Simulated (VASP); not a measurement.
# SiSbS3 in VASP: notebook

Runs on SiSbS3. Level: PBE. Tasks: relaxation of cell and atoms, single point.

All numbers are computed with VASP 6.6.1; they aren't measurements. Logs are shortened: lines on timing, memory, paths and dates and some standing lists are left out, and cuts for length are marked.

## Step 1: The cell of the first run

Symmetry: P4/mmm, No. 123, tetragonal system. The conventional cell has a = 4.334 Å, b = 4.334 Å, c = 7.469 Å, α = 90.00°, β = 90.00°, γ = 90.00°. Within 2.2 Å of Si (site symmetry 4/mmm) lie 2 S at 1.62 Å. Within 4.0 Å of Sb (site symmetry 4/mmm) lie 4 Si at 3.06 Å and 8 S at 3.47 Å. S (site symmetry 4mm) has 1 Si at 1.62 Å and 1 S at 2.11 Å within 2.2 Å. S (site symmetry 4/mmm) has 2 S at 2.11 Å within 2.8 Å.

The cell was generated, and may not be a known phase.

## Step 2: Relaxation of cell and atoms, PBE

The input, INCAR:

```
SYSTEM = SiSbS3
PREC = Accurate
ENCUT = 500
EDIFF = 1E-7
ISMEAR = 0
SIGMA = 0.2
LREAL = .FALSE.
LASPH = .TRUE.
NELM = 120
ALGO = Normal
ISIF = 3
LWAVE = .FALSE.
LCHARG = .FALSE.
GGA = PE
IBRION = 2
NSW = 36
EDIFFG = -0.08
GGA_COMPAT = .FALSE.
NELMIN = 4
```

The input, KPOINTS:

```
regular mesh
0
G
  4 4 2
  0 0 0
```

The input, POSCAR:

```
SiSbS3
1.0
    4.3344791000      0.0000000000      0.0000000000
    0.0000000000      4.3344791000      0.0000000000
    0.0000000000      0.0000000000      7.4694926600
Si Sb S
1 1 3
Direct
    0.5000000000      0.5000000000      0.0000000000
    0.0000000000      0.0000000000      0.0000000000
    0.5000000000      0.5000000000      0.2172044500
    0.5000000000      0.5000000000      0.7827955500
    0.5000000000      0.5000000000      0.5000000000
```

Potentials or basis: VASP PAW PBE potentials, release 64 (Si, Sb, S).

Command:

```console
$ cat potpaw_PBE.64/Si/POTCAR potpaw_PBE.64/Sb/POTCAR potpaw_PBE.64/S/POTCAR > POTCAR
$ mpirun -np 1 vasp_std > vasp.out
```

OUTCAR:

```text
SYSTEM = SiSbS3
   PREC = Accurate
   ENCUT = 500
   EDIFF = 1E-7
   ISMEAR = 0
   LREAL = .FALSE.
   LASPH = .TRUE.
   NELM = 120
   ISIF = 3
   GGA = PE
   IBRION = 2
   NSW = 36
   EDIFFG = -0.08
   NELMIN = 4

 ion  position               nearest neighbor table
   1  0.500  0.500  0.000-   3 1.62   4 1.62   2 3.06   2 3.06   2 3.06   2 3.06
   2  0.000  0.000  0.000-   1 3.06   1 3.06   1 3.06   1 3.06
   3  0.500  0.500  0.217-   1 1.62   5 2.11
   4  0.500  0.500  0.783-   1 1.62   5 2.11
   5  0.500  0.500  0.500-   3 2.11   4 2.11

  LATTYP: Found a simple tetragonal cell.
 ALAT       =     4.3344791000
 C/A-ratio  =     1.7232734286

  Lattice vectors:

 A1 = (   4.3344791000,   0.0000000000,   0.0000000000)
 A2 = (   0.0000000000,   4.3344791000,   0.0000000000)
 A3 = (   0.0000000000,   0.0000000000,   7.4694926600)

Analysis of symmetry for initial positions (statically):
=====================================================================
 Subroutine PRICEL returns:
 Original cell was already a primitive cell.

 Routine SETGRP: Setting up the symmetry group for a
 simple tetragonal supercell.

 Subroutine GETGRP returns: Found 16 space group operations
 (whereof 16 operations were pure point group operations)
 out of a pool of 16 trial point group operations.

The static configuration has the point symmetry D_4h.

Analysis of symmetry for dynamics (positions and initial velocities):
=====================================================================
 Subroutine PRICEL returns:
 Original cell was already a primitive cell.

 Routine SETGRP: Setting up the symmetry group for a
 simple tetragonal supercell.

 Subroutine GETGRP returns: Found 16 space group operations
 (whereof 16 operations were pure point group operations)
 out of a pool of 16 trial point group operations.

The dynamic configuration has the point symmetry D_4h.

 Subroutine INISYM returns: Found 16 space group operations
 (whereof 16 operations are pure point group operations),
 and found     1 'primitive' translations

----------------------------------------------------------------------------------------

                                     Primitive cell

  volume of cell :     140.3347

  direct lattice vectors                    reciprocal lattice vectors
     4.334479100  0.000000000  0.000000000     0.230708230  0.000000000  0.000000000
     0.000000000  4.334479100  0.000000000     0.000000000  0.230708230  0.000000000
     0.000000000  0.000000000  7.469492660     0.000000000  0.000000000  0.133877901

  length of vectors
     4.334479100  4.334479100  7.469492660     0.230708230  0.230708230  0.133877901

  position of ions in fractional coordinates (direct lattice)
     0.500000000  0.500000000  0.000000000
     0.000000000  0.000000000  0.000000000
     0.500000000  0.500000000  0.217204450
     0.500000000  0.500000000  0.782795550
     0.500000000  0.500000000  0.500000000

  ion indices of the primitive-cell ions
   primitive index   ion index
                 1           1
                 2           2
                 3           3
                 4           4
                 5           5

----------------------------------------------------------------------------------------

 KPOINTS: regular mesh

Automatic generation of k-mesh.
 Grid dimensions read from file:
 generate k-points for:    4    4    2

 Generating k-lattice:

  Cartesian coordinates                     Fractional coordinates (reciprocal lattice)
     0.057677057  0.000000000  0.000000000     0.250000000  0.000000000  0.000000000
     0.000000000  0.057677057  0.000000000     0.000000000  0.250000000  0.000000000
     0.000000000  0.000000000  0.066938951     0.000000000  0.000000000  0.500000000

  Length of vectors
     0.057677057  0.057677057  0.066938951

  Shift w.r.t. Gamma in fractional coordinates (k-lattice)
     0.000000000  0.000000000  0.000000000

 Subroutine IBZKPT returns following result:
 ===========================================

 Found     12 irreducible k-points:

 Following reciprocal coordinates:
            Coordinates               Weight
  0.000000  0.000000  0.000000      1.000000
  0.250000  0.000000  0.000000      4.000000
  0.500000  0.000000  0.000000      2.000000
  0.250000  0.250000  0.000000      4.000000
  0.500000  0.250000  0.000000      4.000000
  0.500000  0.500000  0.000000      1.000000
  0.000000  0.000000  0.500000      1.000000
  0.250000  0.000000  0.500000      4.000000
  0.500000  0.000000  0.500000      2.000000
  0.250000  0.250000  0.500000      4.000000
  0.500000  0.250000  0.500000      4.000000
  0.500000  0.500000  0.500000      1.000000
   k-points           NKPTS =     12   k-points in BZ     NKDIM =     12   number of bands    NBANDS=     17
   number of dos      NEDOS =    301   number of ions     NIONS =      5
   total plane-waves  NPLWV =  55296
   dimension x,y,z NGX =    32 NGY =   32 NGZ =   54
   dimension x,y,z NGXF=    64 NGYF=   64 NGZF=  108
   ions per type =               1   1   3
   NGX,Y,Z   is equivalent  to a cutoff of  12.27, 12.27, 12.02 a.u.
   NGXF,Y,Z  is equivalent  to a cutoff of  24.55, 24.55, 24.04 a.u.
 SYSTEM =  SiSbS3
   PREC   = accura    normal or accurate (medium, high low for compatibility)
   ISTART =      0    job   : 0-new  1-cont  2-samecut
   ICHARG =      2    charge: 1-file 2-atom 10-const
   ISPIN  =      1    spin polarized calculation?
   LNONCOLLINEAR =      F non collinear calculations
   LSORBIT =      F    spin-orbit coupling
   LASPH  =      T    aspherical Exc in radial PAW
   ENCUT  =  500.0 eV  36.75 Ry    6.06 a.u.   7.90  7.90 13.62*2*pi/ulx,y,z
   NELM   =    120;   NELMIN=  4; NELMDL= -5     # of ELM steps
   EDIFF  = 0.1E-06   stopping-criterion for ELM
   LREAL  =      F    real-space projection
   EDIFFG = -.8E-01   stopping-criterion for IOM
   NSW    =     36    number of steps for IOM
   IBRION =      2    ionic relax: 0-MD 1-quasi-New 2-CG
   NFREE  =      1    steps in history (QN), initial steepest desc. (CG)
   ISIF   =      3    stress and relaxation
   ISYM   =      2    0-nonsym 1-usesym 2-fastsym
   POTIM  = 0.5000    time-step for ionic-motion
   TEBEG  =    0.0;   TEEND  =   0.0 temperature during run
   PSTRESS=    0.0 pullay stress
   NELECT =      27.0000    total number of electrons
   NUPDOWN=      -1.0000    fix difference up-down
   EMIN   =  10.00;   EMAX   =-10.00  energy-range for DOS
   EFERMI =   0.00;   METHOD = LEGACY
   ISMEAR =     0;   SIGMA  =   0.20  broadening in eV -4-tet -1-fermi 0-gaus
   EFERMI_NEDOS =   21; number of points for ismear=-14 and -15
   IALGO  =     38    algorithm
   IMIX   =      4    mixing-type and parameters
     AMIX     =   0.40;   BMIX     =  1.00
     AMIX_MAG =   1.60;   BMIX_MAG =  1.00
  volume/ion in A,a.u.               =      28.07       189.40
  Fermi-wavevector in a.u.,A,eV,Ry     =   0.945093  1.785966 12.152729  0.893200
  Thomas-Fermi vector in A             =   2.072961
   LORBIT       =      0    0 simple, 1 ext, 2 COOP (PROOUT), +10 PAW based schemes
   GGA     = PE    functional components
   LHFCALC =     F    Hartree Fock is set to
   AEXX    =    0.0000 exact exchange contribution
   IVDW    =     0    specifies the selected vdW correction
   LEPSILON=     F    determine dielectric tensor
   LRPA    =     F    only Hartree local field effects (RPA)
 conjugate gradient relaxation of ions
 non-spin polarized calculation
 Gauss-broadening in eV      SIGMA  =   0.20
  energy-cutoff  :      500.00
  volume of cell :      140.33
 maximum number of plane-waves:      3588
 NGX is ok and might be reduce to    32

--------------------------------------- Ionic step        1  -------------------------------------------

 number of electron      26.9999991 magnetization

 Free energy of the ion-electron system (eV)
  ---------------------------------------------------
  ext. energy  EPLUGINS =         0.00000000
  ---------------------------------------------------
  free energy    TOTEN  =       -11.15909949 eV

  energy without entropy =      -11.06103934  energy(sigma->0) =      -11.11006941

------------------------ aborting loop because EDIFF is reached ----------------------------------------

  FORCE on cell =-STRESS in cart. coord.  units (eV):
  Direction    XX          YY          ZZ          XY          YZ          ZX
  --------------------------------------------------------------------------------------
  -------------------------------------------------------------------------------------
  Total       -0.2066315     -0.2066315     78.5523621      0.0000000      0.0000000     -0.0000000
  in kB       -2.3590770     -2.3590770    896.8192053      0.0000000      0.0000000     -0.0000000
  external PRESSURE =     297.3670171 kB  Pullay stress =       0.0000000 kB
[... 98 lines left out ...]
  FREE ENERGIE OF THE ION-ELECTRON SYSTEM (eV)
  ---------------------------------------------------
  free  energy   TOTEN  =       -16.0830020677 eV

  energy  without entropy=      -15.8483724668  energy(sigma->0) =      -15.96568727

 E-fermi :  -0.3195     XC(G=0):  -6.1970

 val. band max:       -0.3195901703   @ k =   0.2500   0.0000   0.5000
 cond. band min:      -0.3181474484   @ k =   0.5000   0.2500   0.0000
 fundamental gap:      0.0014427219
 Fermi energy:        -0.3195251127

 k-point     1 :       0.0000    0.0000    0.0000
  band No.  band energies     occupation
      1     -15.9292      2.00000
      2     -13.4650      2.00000
      3     -10.1862      2.00000
      4     -10.0722      2.00000
      5      -5.8494      2.00000
      6      -4.6410      2.00000
[... 9 lines left out ...]
     16       0.1450      0.00102
     17       2.2413      0.00000
[... 203 lines left out ...]
      1     -15.8378      2.00000
      2     -13.3653      2.00000
      3      -9.9682      2.00000
      4      -8.3792      2.00000
      5      -6.6347      2.00000
      6      -5.7176      2.00000
[... 9 lines left out ...]
     16      -0.0134      0.03041
     17       0.5892      0.00000

[... ionic steps 4 to 13 ...]

--------------------------------------- Ionic step       14  -------------------------------------------

 number of electron      27.0000002 magnetization

------------------------ aborting loop because EDIFF is reached ----------------------------------------

  FORCE on cell =-STRESS in cart. coord.  units (eV):
  Direction    XX          YY          ZZ          XY          YZ          ZX
  --------------------------------------------------------------------------------------
  -------------------------------------------------------------------------------------
  Total        0.6529857      0.6529857     -0.7717699      0.0000000      0.0000000     -0.0000000
  in kB        7.8345489      7.8345489     -9.2597272      0.0000000      0.0000000     -0.0000000
  external PRESSURE =       2.1364569 kB  Pullay stress =       0.0000000 kB
[... 63 lines left out ...]
  energy  without entropy=      -19.2255171624  energy(sigma->0) =      -19.27519474

--------------------------------------- Ionic step       16  -------------------------------------------

 number of electron      27.0000003 magnetization

 Free energy of the ion-electron system (eV)
  ---------------------------------------------------
  ext. energy  EPLUGINS =         0.00000000
  ---------------------------------------------------
  free energy    TOTEN  =       -19.32930961 eV

  energy without entropy =      -19.22914422  energy(sigma->0) =      -19.27922691

 E-fermi :   3.3949     XC(G=0):  -8.4150

 val. band max:        3.3603080619   @ k =   0.5000   0.2500   0.0000
 cond. band min:       3.4071418390   @ k =   0.5000   0.0000   0.0000
 fundamental gap:      0.0468337770
 Fermi energy:         3.3948733442

 k-point     1 :       0.0000    0.0000    0.0000
  band No.  band energies     occupation
      1     -11.6975      2.00000
      2     -10.1465      2.00000
      3      -9.2359      2.00000
      4      -5.9550      2.00000
      5      -3.7344      2.00000
      6      -0.8507      2.00000
[... 9 lines left out ...]
     16       4.6109      0.00000
     17       5.2536      0.00000
[... 250 lines left out ...]
  FREE ENERGIE OF THE ION-ELECTRON SYSTEM (eV)
  ---------------------------------------------------
  free  energy   TOTEN  =       -19.3293096057 eV

  energy  without entropy=      -19.2291442206  energy(sigma->0) =      -19.27922691

 reached required accuracy - stopping structural energy minimisation
```

It took 7.3 min on 1 thread of Intel Xeon 8481C, shared host; peak memory 0.25 GiB.

Results:

```yaml
Free_energy: -19.3293 eV
Relaxed_volume: 27.00 Å³/atom
Relaxed_cell: a = 3.938 Å, b = 3.938 Å, c = 8.706 Å, α = 90.00°, β = 90.00°, γ = 90.00°
Space_group_after_relaxing_to_0.1_Å: P4/mmm (No. 123)
Energy_gained_by_relaxing: 1634.0 meV/atom
Ionic_steps: 16
Pressure_after_relaxing: 0.2 GPa
Largest_force_after_relaxing: 0.052 eV/Å
Band_gap_on_the_k_mesh: zero (an odd number of electrons rules out a gap without spin polarisation)
```

Forces on the atoms (eV/Å):
```
Si   0.000  0.000  0.000
Sb   0.000  0.000  0.000
S    0.000  0.000 -0.052
S    0.000  0.000  0.052
S    0.000  0.000  0.000
```

The path:
```
step  energy change (eV)  largest force (eV/Å)  pressure (GPa)  volume (Å³)
   1              0.0000               19.8480           29.74       140.33
   2             -4.9053                0.3585           -3.13       245.71
   3             -4.9239                0.3669           -3.18       243.54
   4             -4.9443                0.3654           -3.23       241.32
   5             -5.9836                1.7195           -3.03       190.93
   6             -6.7675                4.0130            0.00       165.65
   7             -6.5784                4.7947            5.60       153.00
   8             -6.7344                4.3835            0.75       163.84
   9             -6.9949                0.1727           -6.73       169.97
  10             -7.3457                1.0445           -4.49       167.24
  11             -7.3471                1.1436           -4.32       167.08
  12             -7.8347                1.1590           -2.94       152.13
  13             -8.1370                0.6492            1.24       133.53
  14             -8.1594                0.1899            0.21       133.54
  15             -8.1658                0.0562            0.50       133.54
  16             -8.1702                0.0522            0.16       134.99
```

Final structure:
```yaml
crystal:
  lattice:
    - [3.93759, 0.00000, 0.00000]
    - [0.00000, 3.93759, 0.00000]
    - [0.00000, 0.00000, 8.70631]
  atoms:
    - { symbol: Si, position: [0.50000, 0.50000, 0.00000] }
    - { symbol: Sb, position: [0.00000, 0.00000, 0.00000] }
    - { symbol: S, position: [0.50000, 0.50000, 0.25358] }
    - { symbol: S, position: [0.50000, 0.50000, 0.74642] }
    - { symbol: S, position: [0.50000, 0.50000, 0.50000] }
```

Levels at points of the mesh, in eV from the Fermi level:
```tsv
k point	band 10	band 11	band 12	band 13	band 14	band 15	band 16	band 17
(0.00, 0.00, 0.00)	-1.88	-1.82	-1.82	-0.53	0.99	0.99	1.22	1.86
(0.50, 0.00, 0.00)	-1.64	-0.93	-0.77	-0.70	0.01	0.68	1.89	2.19
(0.50, 0.50, 0.00)	-3.28	-2.98	-2.98	-0.29	0.07	0.07	1.10	2.07
(0.00, 0.00, 0.50)	-2.80	-1.87	-0.33	-0.33	-0.16	0.04	0.04	2.93
(0.50, 0.00, 0.50)	-2.61	-2.23	-1.95	0.01	0.19	1.18	1.42	1.45
(0.50, 0.50, 0.50)	-2.82	-2.66	-1.63	-1.63	-1.00	-1.00	-0.30	7.49
```

Caveat: the k points lie up to 0.40 Å⁻¹ apart in the final cell, too coarse for converged energies and pressures of a metal; a cell axis changed by over 15 % at a fixed basis, so the end point is rough; spin-orbit coupling is left out, which moves the levels of the heavy elements; an odd number of electrons without spin polarisation forces a metal; a magnetic or distorted state may lie lower; the relaxation stopped at a loose force limit of 0.08 eV/Å, so its end isn't a converged minimum.

(Part 1 of 2 ends here.)

The gap in the log of VASP goes by the Fermi energy; the results here count the filled bands.